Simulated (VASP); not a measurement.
Set up this calculation in VASP 6.6.1, as the native input.

| Quantity | Value |
| --- | --- |
| Task | single point |
| Functional | PBE |
| Potentials or basis | VASP PAW PBE potentials, release 64 (Ga_d, P) |
| Cutoff | 500 eV |
| k mesh | 12 × 12 × 12 |
| Occupations | gaussian, width 0.02 eV |
| Spin | no spin polarisation |
| Dipole correction | no |
| Further INCAR settings | ALGO = Normal; EDIFF = 1e-06; NBANDS = 16 |

The structure of GaP lies in POSCAR:

```
GaP
1.0
    0.0000000000      2.7530578564      2.7530578564
    2.7530578564      0.0000000000      2.7530578564
    2.7530578564      2.7530578564      0.0000000000
Ga P
1 1
Direct
    0.0000000000      0.0000000000      0.0000000000
    0.2500000000      0.2500000000      0.2500000000
```

The input as run:

INCAR

```
SYSTEM = GaP
  ALGO = Normal
  EDIFF = 1E-6
  ENCUT = 500
  GGA = PE
  GGA_COMPAT = .False.
  ISIF = 2
  ISMEAR = 0
  LASPH = .True.
  LCHARG = .False.
  LREAL = .False.
  LWAVE = .False.
  NBANDS = 16
  NELM = 120
  PREC = Accurate
  SIGMA = 0.02
```

KPOINTS

```
k-points
0
Gamma
  12 12 12
  0 0 0
```

Potentials or basis: VASP PAW PBE potentials, release 64 (Ga_d, P).

The run is started by

```bash
$ cat potpaw_PBE.64/Ga_d/POTCAR potpaw_PBE.64/P/POTCAR > POTCAR
$ mpirun -np 1 vasp_std > vasp.out
```

It gave:

| Quantity | Value |
| --- | --- |
| Pressure | -0.1 GPa |
| Band gap on the k mesh | 1.58 eV |

Wall time 30 s on 1 thread of Intel Xeon 8259CL, on a shared host, peak memory 0.18 GiB.
